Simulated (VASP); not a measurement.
# AlN (F-43m) in VASP: further runs

AlN is run at these levels: r2SCAN; tasks: single point.

All numbers are computed with VASP 6.6.1; they aren't measurements. Logs are shortened: lines on timing, memory, paths and dates and some standing lists are left out, and cuts for length are marked.

## 1. The cell of the first run

Symmetry: F-43m, No. 216, cubic system. Conventional cell: a = 4.456 Å, b = 4.456 Å, c = 4.456 Å, α = 90.00°, β = 90.00°, γ = 90.00°. Al (site symmetry -43m) has 4 N at 1.93 Å within 2.6 Å. N (site symmetry -43m) has 4 Al at 1.93 Å within 2.6 Å.

## 2. Single point, r2SCAN (11.06 Å³/atom)

The input, POSCAR:

```
AlN
1.0
    0.0000000000      2.2277527038      2.2277527038
    2.2277527038      0.0000000000      2.2277527038
    2.2277527038      2.2277527038      0.0000000000
Al N
1 1
Direct
    0.0000000000      0.0000000000      0.0000000000
    0.7500000000      0.7500000000      0.7500000000
```

The input, INCAR.step1:

```
PREC = Accurate
ENCUT = 660
ISMEAR = 0
SIGMA = 0.02
LREAL = False
LASPH = True
NELM = 120
NBANDS = 11
GGA = PE
ALGO = Normal
EDIFF = 1E-5
LWAVE = True
LCHARG = False
GGA_COMPAT = False
```

The input, INCAR.step2:

```
PREC = Accurate
ENCUT = 660
EDIFF = 1E-6
ISMEAR = 0
SIGMA = 0.02
LREAL = False
LASPH = True
NELM = 120
ALGO = Normal
ISIF = 2
LWAVE = False
LCHARG = True
METAGGA = R2SCAN
LMIXTAU = True
LELF = True
LVHAR = True
NBANDS = 11
ISTART = 1
GGA_COMPAT = False
```

The input, KPOINTS:

```
Automatic mesh
0
Gamma
  10 10 10
```

Potentials or basis: VASP PAW PBE potentials, release 64 (Al, N).

Started as:

```
cat potpaw_PBE.64/Al/POTCAR potpaw_PBE.64/N/POTCAR > POTCAR
cp INCAR.step1 INCAR
mpirun -np 1 vasp_std > vasp.out
cp INCAR.step2 INCAR
mpirun -np 1 vasp_std > vasp.out
```

OUTCAR:

```text
PREC = Accurate
   ENCUT = 660
   EDIFF = 1E-6
   ISMEAR = 0
   LREAL = False
   LASPH = True
   NELM = 120
   ISIF = 2
   METAGGA = R2SCAN
   ISTART = 1

 ion  position               nearest neighbor table
   1  0.000  0.000  0.000-   2 1.93   2 1.93   2 1.93   2 1.93
   2  0.750  0.750  0.750-   1 1.93   1 1.93   1 1.93   1 1.93

  LATTYP: Found a face centered cubic cell.
 ALAT       =     4.4555054076

  Lattice vectors:

 A1 = (   0.0000000000,   2.2277527038,   2.2277527038)
 A2 = (   2.2277527038,   0.0000000000,   2.2277527038)
 A3 = (   2.2277527038,   2.2277527038,   0.0000000000)

Analysis of symmetry for initial positions (statically):
=====================================================================
 Subroutine PRICEL returns:
 Original cell was already a primitive cell.

 Routine SETGRP: Setting up the symmetry group for a
 face centered cubic supercell.

 Subroutine GETGRP returns: Found 24 space group operations
 (whereof 24 operations were pure point group operations)
 out of a pool of 48 trial point group operations.

The static configuration has the point symmetry T_d .

Analysis of symmetry for dynamics (positions and initial velocities):
=====================================================================
 Subroutine PRICEL returns:
 Original cell was already a primitive cell.

 Routine SETGRP: Setting up the symmetry group for a
 face centered cubic supercell.

 Subroutine GETGRP returns: Found 24 space group operations
 (whereof 24 operations were pure point group operations)
 out of a pool of 48 trial point group operations.

The dynamic configuration has the point symmetry T_d .

 Subroutine INISYM returns: Found 24 space group operations
 (whereof 24 operations are pure point group operations),
 and found     1 'primitive' translations

----------------------------------------------------------------------------------------

                                     Primitive cell

  volume of cell :      22.1121

  direct lattice vectors                    reciprocal lattice vectors
     0.000000000  2.227752704  2.227752704    -0.224441429  0.224441429  0.224441429
     2.227752704  0.000000000  2.227752704     0.224441429 -0.224441429  0.224441429
     2.227752704  2.227752704  0.000000000     0.224441429  0.224441429 -0.224441429

  length of vectors
     3.150518087  3.150518087  3.150518087     0.388743958  0.388743958  0.388743958

  position of ions in fractional coordinates (direct lattice)
     0.000000000  0.000000000  0.000000000
     0.750000000  0.750000000  0.750000000
[... 86 lines left out ...]
   TEBEG  =    0.0;   TEEND  =   0.0 temperature during run
   PSTRESS=    0.0 pullay stress
   NELECT =       8.0000    total number of electrons
   NUPDOWN=      -1.0000    fix difference up-down
   EMIN   =  10.00;   EMAX   =-10.00  energy-range for DOS
   EFERMI =   0.00;   METHOD = LEGACY
   ISMEAR =     0;   SIGMA  =   0.02  broadening in eV -4-tet -1-fermi 0-gaus
   EFERMI_NEDOS =   21; number of points for ismear=-14 and -15
   IALGO  =     38    algorithm
   IMIX   =      4    mixing-type and parameters
     AMIX     =   0.40;   BMIX     =  1.00
     AMIX_MAG =   1.60;   BMIX_MAG =  1.00
  volume/ion in A,a.u.               =      11.06        74.61
  Fermi-wavevector in a.u.,A,eV,Ry     =   1.166526  2.204415 18.514583  1.360783
  Thomas-Fermi vector in A             =   2.303038
   LORBIT       =      0    0 simple, 1 ext, 2 COOP (PROOUT), +10 PAW based schemes
   METAGGA = R2SCAN    functional components
   LHFCALC =     F    Hartree Fock is set to
   AEXX    =    0.0000 exact exchange contribution
   IVDW    =     0    specifies the selected vdW correction
   LEPSILON=     F    determine dielectric tensor
   LRPA    =     F    only Hartree local field effects (RPA)
 non-spin polarized calculation
 Gauss-broadening in eV      SIGMA  =   0.02
  energy-cutoff  :      660.00
  volume of cell :       22.11
 maximum number of plane-waves:       875
 NGX is ok and might be reduce to    28

 number of electron       8.0000000 magnetization

 Free energy of the ion-electron system (eV)
  ---------------------------------------------------
  ext. energy  EPLUGINS =         0.00000000
  ---------------------------------------------------
  free energy    TOTEN  =       -19.13192314 eV

  energy without entropy =      -19.13192314  energy(sigma->0) =      -19.13192314

 E-fermi :   5.2879     XC(G=0): -11.1520

 val. band max:        5.1525319633   @ k =   0.0000   0.0000   0.0000
 cond. band min:       9.0372393667   @ k =   0.5000   0.5000   0.0000
 fundamental gap:      3.8847074034
 Fermi energy:         5.2879399898

 k-point     1 :       0.0000    0.0000    0.0000
  band No.  band energies     occupation
      1     -10.2526      2.00000
      2       5.1525      2.00000
      3       5.1525      2.00000
      4       5.1525      2.00000
      5       9.4982      0.00000
      6      18.0724      0.00000
      7      18.0724      0.00000
      8      18.0724      0.00000
      9      23.1980      0.00000
     10      23.1980      0.00000
     11      24.7809      0.00000
[... 309 lines left out ...]
 k-point    24 :       0.4000    0.3000    0.0000
  band No.  band energies     occupation
      1      -8.4231      2.00000
      2       1.0848      2.00000
      3       3.4962      2.00000
      4       3.7754      2.00000
      5      10.5731      0.00000
      6      15.1475      0.00000
      7      17.7245      0.00000
      8      20.1652      0.00000
      9      20.6862      0.00000
     10      26.8981      0.00000
     11      28.9529      0.00000

 [... further k-points ...]

------------------------ aborting loop because EDIFF is reached ----------------------------------------

  FORCE on cell =-STRESS in cart. coord.  units (eV):
  Direction    XX          YY          ZZ          XY          YZ          ZX
  --------------------------------------------------------------------------------------
  -------------------------------------------------------------------------------------
  Total       -1.5645521     -1.5645521     -1.5645521     -0.0000000     -0.0000000     -0.0000000
  in kB     -113.3625683   -113.3625683   -113.3625683     -0.0000000     -0.0000000     -0.0000000
  external PRESSURE =    -113.3625683 kB  Pullay stress =       0.0000000 kB

 VOLUME and BASIS-vectors are now :
 -----------------------------------------------------------------------------
  energy-cutoff  :      660.00
  volume of cell :       22.11
      direct lattice vectors                 reciprocal lattice vectors
     0.000000000  2.227752704  2.227752704    -0.224441429  0.224441429  0.224441429
     2.227752704  0.000000000  2.227752704     0.224441429 -0.224441429  0.224441429
     2.227752704  2.227752704  0.000000000     0.224441429  0.224441429 -0.224441429

 POSITION                                       TOTAL-FORCE (eV/Angst)
 -----------------------------------------------------------------------------------
      0.00000      0.00000      0.00000         0.000000      0.000000      0.000000
      3.34163      3.34163      3.34163        -0.000000     -0.000000     -0.000000
 -----------------------------------------------------------------------------------
    total drift:                               -0.000000     -0.000000     -0.000000

  FREE ENERGIE OF THE ION-ELECTRON SYSTEM (eV)
  ---------------------------------------------------
  free  energy   TOTEN  =       -19.1319231420 eV

  energy  without entropy=      -19.1319231420  energy(sigma->0) =      -19.13192314
```

OSZICAR.step1:

```text
N       E                     dE             d eps       ncg     rms          rms(c)
DAV:   1     0.171443505135E+02    0.17144E+02   -0.43882E+03  1034   0.741E+02
DAV:   2    -0.157727656331E+02   -0.32917E+02   -0.31646E+02  1210   0.166E+02
DAV:   3    -0.171021689553E+02   -0.13294E+01   -0.13277E+01  1307   0.321E+01
DAV:   4    -0.171098854479E+02   -0.77165E-02   -0.77158E-02  1181   0.254E+00
DAV:   5    -0.171099862282E+02   -0.10078E-03   -0.10078E-03  1279   0.287E-01    0.834E+00
DAV:   6    -0.148410963257E+02    0.22689E+01   -0.12130E+01  1328   0.186E+01    0.275E+00
DAV:   7    -0.148409176227E+02    0.17870E-03   -0.14852E-01  1163   0.309E+00    0.196E+00
DAV:   8    -0.148359451082E+02    0.49725E-02   -0.31890E-02  1130   0.187E+00    0.601E-01
DAV:   9    -0.148342912704E+02    0.16538E-02   -0.44694E-03  1273   0.445E-01    0.235E-01
DAV:  10    -0.148343375674E+02   -0.46297E-04   -0.70718E-04  1139   0.177E-01    0.304E-02
DAV:  11    -0.148343395391E+02   -0.19718E-05   -0.30650E-05  1217   0.363E-02
   1 F= -.14834340E+02 E0= -.14834340E+02  d E =-.118040E-41
```

Wall time 81 s (1 thread of Intel Xeon 8481C, shared host); peak memory 0.16 GiB.

What came out:

| Item | Value |
| --- | --- |
| Free energy | -19.1319 eV |
| Pressure | -11.3 GPa |
| Band gap on the k mesh | 3.88 eV (least direct gap 4.35 eV) |

Levels at points of the mesh, in eV from the valence-band top:
| k point | band 2 | band 3 | band 4 | band 5 | band 6 | band 7 |
| --- | --- | --- | --- | --- | --- | --- |
| (0.00, 0.00, 0.00) | 0.00 | 0.00 | 0.00 | 4.35 | 12.92 | 12.92 |
| (0.50, 0.00, 0.00) | -5.65 | -0.48 | -0.48 | 7.65 | 10.39 | 11.56 |
| (0.50, 0.50, 0.00) | -4.77 | -1.74 | -1.74 | 3.88 | 9.09 | 14.37 |

Caveat: the cell stands under tension; the PAW data sets were made with another functional, which shifts forces and pressure a little. A k mesh can miss the band edges.

## 3. Single point, r2SCAN (10.74 Å³/atom)

This run uses another cell than the first one, of 10.74 Å³/atom.

The input, POSCAR:

```
AlN
1.0
    0.0000000000      2.2065347222      2.2065347222
    2.2065347222      0.0000000000      2.2065347222
    2.2065347222      2.2065347222      0.0000000000
Al N
1 1
Direct
    0.0000000000      0.0000000000      0.0000000000
    0.7500000000      0.7500000000      0.7500000000
```

The input, INCAR.step1:

```
  PREC = Accurate
  ENCUT = 660
  ISMEAR = 0
  SIGMA = 0.02
  LREAL = F
  LASPH = T
  NELM = 120
  NBANDS = 11
  GGA = PE
  ALGO = Normal
  EDIFF = 1E-5
  LWAVE = T
  LCHARG = F
  GGA_COMPAT = F
```

The input, INCAR.step2:

```
  PREC = Accurate
  ENCUT = 660
  EDIFF = 1E-6
  ISMEAR = 0
  SIGMA = 0.02
  LREAL = F
  LASPH = T
  NELM = 120
  ALGO = Normal
  ISIF = 2
  LWAVE = F
  LCHARG = F
  METAGGA = R2SCAN
  LMIXTAU = T
  NBANDS = 11
  ISTART = 1
  GGA_COMPAT = F
```

The input, KPOINTS:

```
regular mesh
0
Gamma
  10 10 10
```

Potentials or basis: VASP PAW PBE potentials, release 64 (Al, N).

Started as:

```
cat potpaw_PBE.64/Al/POTCAR potpaw_PBE.64/N/POTCAR > POTCAR
cp INCAR.step1 INCAR
mpirun -np 1 vasp_std > vasp.out
cp INCAR.step2 INCAR
mpirun -np 1 vasp_std > vasp.out
```

OUTCAR:

```text
PREC = Accurate
   ENCUT = 660
   EDIFF = 1E-6
   ISMEAR = 0
   LREAL = F
   LASPH = T
   NELM = 120
   ISIF = 2
   METAGGA = R2SCAN
   ISTART = 1

 ion  position               nearest neighbor table
   1  0.000  0.000  0.000-   2 1.91   2 1.91   2 1.91   2 1.91
   2  0.750  0.750  0.750-   1 1.91   1 1.91   1 1.91   1 1.91

  LATTYP: Found a face centered cubic cell.
 ALAT       =     4.4130694444

  Lattice vectors:

 A1 = (   0.0000000000,   2.2065347222,   2.2065347222)
 A2 = (   2.2065347222,   0.0000000000,   2.2065347222)
 A3 = (   2.2065347222,   2.2065347222,   0.0000000000)

Analysis of symmetry for initial positions (statically):
=====================================================================
 Subroutine PRICEL returns:
 Original cell was already a primitive cell.

 Routine SETGRP: Setting up the symmetry group for a
 face centered cubic supercell.

 Subroutine GETGRP returns: Found 24 space group operations
 (whereof 24 operations were pure point group operations)
 out of a pool of 48 trial point group operations.

The static configuration has the point symmetry T_d .

Analysis of symmetry for dynamics (positions and initial velocities):
=====================================================================
 Subroutine PRICEL returns:
 Original cell was already a primitive cell.

 Routine SETGRP: Setting up the symmetry group for a
 face centered cubic supercell.

 Subroutine GETGRP returns: Found 24 space group operations
 (whereof 24 operations were pure point group operations)
 out of a pool of 48 trial point group operations.

The dynamic configuration has the point symmetry T_d .

 Subroutine INISYM returns: Found 24 space group operations
 (whereof 24 operations are pure point group operations),
 and found     1 'primitive' translations

----------------------------------------------------------------------------------------

                                     Primitive cell

[... 117 lines left out ...]
   AEXX    =    0.0000 exact exchange contribution
   IVDW    =     0    specifies the selected vdW correction
   LEPSILON=     F    determine dielectric tensor
   LRPA    =     F    only Hartree local field effects (RPA)
 non-spin polarized calculation
 Gauss-broadening in eV      SIGMA  =   0.02
  energy-cutoff  :      660.00
  volume of cell :       21.49
 maximum number of plane-waves:       869
 NGX is ok and might be reduce to    28

 number of electron       8.0000000 magnetization

 Free energy of the ion-electron system (eV)
  ---------------------------------------------------
  ext. energy  EPLUGINS =         0.00000000
  ---------------------------------------------------
  free energy    TOTEN  =       -19.16611974 eV

  energy without entropy =      -19.16611974  energy(sigma->0) =      -19.16611974

 E-fermi :   5.5130     XC(G=0): -11.2798

 val. band max:        5.4098777205   @ k =   0.0000   0.0000   0.0000
 cond. band min:       9.3193038186   @ k =   0.5000   0.5000   0.0000
 fundamental gap:      3.9094260980
 Fermi energy:         5.5130266340

 k-point     1 :       0.0000    0.0000    0.0000
  band No.  band energies     occupation
      1     -10.1558      2.00000
      2       5.4099      2.00000
      3       5.4099      2.00000
      4       5.4099      2.00000
      5      10.0165      0.00000
      6      18.6172      0.00000
      7      18.6172      0.00000
      8      18.6172      0.00000
      9      23.6895      0.00000
     10      23.6895      0.00000
     11      25.3332      0.00000
[... 309 lines left out ...]
 k-point    24 :       0.4000    0.3000    0.0000
  band No.  band energies     occupation
      1      -8.2508      2.00000
      2       1.2830      2.00000
      3       3.7232      2.00000
      4       4.0087      2.00000
      5      10.9047      0.00000
      6      15.6124      0.00000
      7      18.3242      0.00000
      8      20.7445      0.00000
      9      21.2890      0.00000
     10      27.4917      0.00000
     11      29.7254      0.00000

 [... further k-points ...]

------------------------ aborting loop because EDIFF is reached ----------------------------------------

  FORCE on cell =-STRESS in cart. coord.  units (eV):
  Direction    XX          YY          ZZ          XY          YZ          ZX
  --------------------------------------------------------------------------------------
  -------------------------------------------------------------------------------------
  Total       -0.8383674     -0.8383674     -0.8383674      0.0000000     -0.0000000      0.0000000
  in kB      -62.5147748    -62.5147748    -62.5147748      0.0000000     -0.0000000      0.0000000
  external PRESSURE =     -62.5147748 kB  Pullay stress =       0.0000000 kB

 VOLUME and BASIS-vectors are now :
 -----------------------------------------------------------------------------
  energy-cutoff  :      660.00
  volume of cell :       21.49
      direct lattice vectors                 reciprocal lattice vectors
     0.000000000  2.206534722  2.206534722    -0.226599652  0.226599652  0.226599652
     2.206534722  0.000000000  2.206534722     0.226599652 -0.226599652  0.226599652
     2.206534722  2.206534722  0.000000000     0.226599652  0.226599652 -0.226599652

 POSITION                                       TOTAL-FORCE (eV/Angst)
 -----------------------------------------------------------------------------------
      0.00000      0.00000      0.00000        -0.000000      0.000000     -0.000000
      3.30980      3.30980      3.30980         0.000000     -0.000000      0.000000
 -----------------------------------------------------------------------------------
    total drift:                               -0.000000     -0.000000     -0.000000

  FREE ENERGIE OF THE ION-ELECTRON SYSTEM (eV)
  ---------------------------------------------------
  free  energy   TOTEN  =       -19.1661197435 eV

  energy  without entropy=      -19.1661197435  energy(sigma->0) =      -19.16611974
```

OSZICAR.step1:

```text
N       E                     dE             d eps       ncg     rms          rms(c)
DAV:   1     0.169528524619E+02    0.16953E+02   -0.45211E+03  1034   0.748E+02
DAV:   2    -0.159016416761E+02   -0.32854E+02   -0.31662E+02  1230   0.169E+02
DAV:   3    -0.171679803500E+02   -0.12663E+01   -0.12645E+01  1296   0.313E+01
DAV:   4    -0.171753711545E+02   -0.73908E-02   -0.73900E-02  1193   0.247E+00
DAV:   5    -0.171754658581E+02   -0.94704E-04   -0.94702E-04  1281   0.278E-01    0.847E+00
DAV:   6    -0.148578946279E+02    0.23176E+01   -0.12011E+01  1312   0.187E+01    0.277E+00
DAV:   7    -0.148566962380E+02    0.11984E-02   -0.15728E-01  1178   0.314E+00    0.200E+00
DAV:   8    -0.148517113908E+02    0.49848E-02   -0.29823E-02  1136   0.181E+00    0.591E-01
DAV:   9    -0.148501904135E+02    0.15210E-02   -0.40541E-03  1273   0.426E-01    0.234E-01
DAV:  10    -0.148502326198E+02   -0.42206E-04   -0.62073E-04  1168   0.167E-01    0.245E-02
DAV:  11    -0.148502379104E+02   -0.52906E-05   -0.27131E-05  1202   0.348E-02
   1 F= -.14850238E+02 E0= -.14850238E+02  d E =-.429344E-31
```

It took 66 s on 1 thread of Intel Xeon 8481C, shared host; peak memory 0.16 GiB.

Results:

```yaml
Free_energy: -19.1661 eV
Pressure: -6.3 GPa
Band_gap_on_the_k_mesh: 3.91 eV (least direct gap 4.61 eV)
```

Levels at points of the mesh, in eV from the valence-band top:
```
           k point  band 1  band 2  band 3  band 4  band 5  band 6  band 7  band 8
(0.00, 0.00, 0.00)  -15.57    0.00    0.00    0.00    4.61   13.21   13.21   13.21
(0.50, 0.00, 0.00)  -13.64   -5.77   -0.48   -0.48    7.92   10.60   11.74   11.74
(0.50, 0.50, 0.00)  -13.04   -4.86   -1.77   -1.77    3.91    9.28   14.76   16.56
```

Caveat: the cell stands under tension; the PAW data sets were made with another functional, which shifts forces and pressure a little. A k mesh can miss the band edges.
